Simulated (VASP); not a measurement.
Write the native input for VASP 6.6.1 that does the following.

```
Task                   : single point
Functional             : r2SCAN
Potentials or basis    : VASP PAW PBE potentials, release 64 (Sn_d, Se)
Cutoff                 : 550 eV
k mesh                 : 12 × 12 × 8
Occupations            : gaussian, width 0.01 eV
Spin                   : no spin polarisation
Dipole correction      : no
Further INCAR settings : ALGO = Normal; EDIFF = 1e-06; NBANDS = 20
```

Crystal: SnSe2.

```xyz
3
Lattice="3.8255 0.0000 0.0000 -1.9128 3.3130 0.0000 0.0000 0.0000 6.2316" Properties=species:S:1:pos:R:3 pbc="T T T"
Sn    0.0000    0.0000    0.0000
Se    0.0000    2.2087    1.5762
Se    1.9128    1.1043    4.6554
```

One way to write it, as run:

POSCAR

```
SnSe2
1.0
    3.8255260000      0.0000000000      0.0000000000
   -1.9127630000      3.3130030000      0.0000000000
    0.0000000000      0.0000000000      6.2315860000
Sn Se
1 2
Direct
    0.0000000000      0.0000000000      0.0000000000
    0.3333330000      0.6666670000      0.2529370000
    0.6666670000      0.3333330000      0.7470630000
```

INCAR.step1

```
ALGO = Normal
EDIFF = 1E-5
ENCUT = 550
GGA = PE
GGA_COMPAT = False
ISMEAR = 0
LASPH = True
LCHARG = False
LREAL = False
LWAVE = True
NBANDS = 20
NELM = 120
PREC = Accurate
SIGMA = 0.01
```

INCAR.step2

```
ALGO = Normal
EDIFF = 1E-6
ENCUT = 550
GGA_COMPAT = False
ISIF = 2
ISMEAR = 0
ISTART = 1
LASPH = True
LCHARG = True
LELF = True
LMIXTAU = True
LREAL = False
LVHAR = True
LWAVE = False
METAGGA = R2SCAN
NBANDS = 20
NELM = 120
PREC = Accurate
SIGMA = 0.01
```

KPOINTS

```
k-points
0
Gamma
  12 12 8
```

Potentials or basis: VASP PAW PBE potentials, release 64 (Sn_d, Se).

Run with:

```sh
$ cat potpaw_PBE.64/Sn_d/POTCAR potpaw_PBE.64/Se/POTCAR > POTCAR
$ cp INCAR.step1 INCAR
$ mpirun -np 1 vasp_std > vasp.out
$ cp INCAR.step2 INCAR
$ mpirun -np 1 vasp_std > vasp.out
```

It gave:

```
Pressure               : 0.9 GPa
Largest force          : 0.020 eV/Å
Band gap on the k mesh : 0.96 eV (least direct gap 1.49 eV)
```

Caveat: the PAW data sets were made with another functional, which shifts forces and pressure a little; spin-orbit coupling is left out, which moves the levels of the heavy elements.

Run time: 21 min on 1 thread of Oxide Virtual Turin-like Processor (shared host), peak memory 0.33 GiB.
